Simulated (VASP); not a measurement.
Wanted: the native input for a VASP 6.6.1 run.

| Property | Result |
| --- | --- |
| Task | single point |
| Functional | LDA |
| Potentials or basis | VASP PAW LDA potentials, release 64 (Nb_sv, As) |
| Cutoff | 520 eV |
| k mesh | 12 × 12 × 6 |
| Occupations | gaussian, width 0.1 eV |
| Spin | no spin polarisation |
| Dipole correction | no |
| Further INCAR settings | ALGO = Normal; EDIFF = 1e-06; NBANDS = 32 |

The structure of NbAs2 lies in POSCAR:

```
NbAs2
1.0
    4.6373766763     -1.6716005109      0.0014063254
    4.6373766763      1.6716005109      0.0014063254
   -3.7907533013      0.0000000000      6.7281069513
Nb As
2 4
Direct
    0.1569214049      0.1569214049      0.1956631596
    0.8430785951      0.8430785951      0.8043368404
    0.4053454870      0.4053454870      0.1082929915
    0.5946545130      0.5946545130      0.8917070085
    0.8588990310      0.8588990310      0.4714809473
    0.1411009690      0.1411009690      0.5285190527
```

The input as run:

INCAR

```
  PREC = Accurate
  ENCUT = 520
  EDIFF = 1E-6
  ISMEAR = 0
  SIGMA = 0.1
  LREAL = F
  LASPH = T
  NELM = 100
  ALGO = Normal
  ISIF = 2
  LWAVE = F
  LCHARG = F
  GGA = CA
  NBANDS = 32
```

KPOINTS

```
regular mesh
0
Gamma
  12 12 6
```

Potentials or basis: VASP PAW LDA potentials, release 64 (Nb_sv, As).

Command:

```console
$ cat potpaw_LDA.64/Nb_sv/POTCAR potpaw_LDA.64/As/POTCAR > POTCAR
$ mpirun -np 1 vasp_std > vasp.out
```

Results of the run:

```
Pressure               : 0.3 GPa
Largest force          : 0.021 eV/Å
Band gap on the k mesh : zero (band 23 reaches 8.75 eV, above the bottom of band 24 at 8.43 eV)
```

Run time: 17 min on 1 thread of Intel(R) Xeon(R) Platinum 8488C (Sapphire Rapids), with other jobs on the host, peak memory 0.73 GiB.
